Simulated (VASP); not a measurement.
Write the native input for VASP 6.6.1 that does the following.

```
Task                   : single point
Functional             : PBEsol
Dispersion             : D3(BJ)
Potentials or basis    : VASP PAW PBE potentials, release 64 (Hf_pv)
Cutoff                 : 400 eV
k mesh                 : 12 × 12 × 1
Occupations            : methfessel-paxton, width 0.1 eV
Spin                   : no spin polarisation
Dipole correction      : yes
Further INCAR settings : ALGO = Normal; EDIFF = 1e-06; NBANDS = 22; NELMDL = -8
```

The structure of Hf lies in POSCAR:

```
Hf
1.0
    3.1257825891      0.0000000000      0.0000000000
   -1.5628912946      2.7070071289      0.0000000000
    0.0000000000      0.0000000000     25.0302564767
Hf
3
Direct
    0.6666666667      0.3333333333      0.2796615371
    0.3333333333      0.6666666667      0.3745021675
    0.6666666667      0.3333333333      0.4744640923
```

One way to write it, as run:

INCAR

```
SYSTEM = Hf
ALGO = Normal ; DIPOL = 0.5 0.5 0.376
EDIFF = 1E-6 ; ENCUT = 400
GGA = PS ; GGA_COMPAT = .FALSE.
IDIPOL = 3 ; ISIF = 2
ISMEAR = 1 ; IVDW = 12
LASPH = .TRUE. ; LCHARG = .FALSE.
LDIPOL = .TRUE. ; LREAL = .FALSE.
LWAVE = .FALSE. ; NBANDS = 22
NELM = 120 ; NELMDL = -8
PREC = Accurate ; SIGMA = 0.1
```

KPOINTS

```
k-points
0
G
  12 12 1
  0 0 0
```

Potentials or basis: VASP PAW PBE potentials, release 64 (Hf_pv).

Run with:

```bash
$ cat potpaw_PBE.64/Hf_pv/POTCAR > POTCAR
$ mpirun -np 1 vasp_std > vasp.out
```

It gave:

The largest force is 0.454 eV/Å. The band gap on the k mesh is zero (bands 15 and 16 overlap by 1.18 eV) and the dispersion energy per atom is -0.326 eV.

Caveat: the PAW data sets were made with another functional, which shifts forces and pressure a little; spin-orbit coupling is left out, which moves the levels of the heavy elements.

Run time: 4.8 min on 1 thread of Intel Xeon 8481C, on a shared host, peak memory 0.26 GiB.
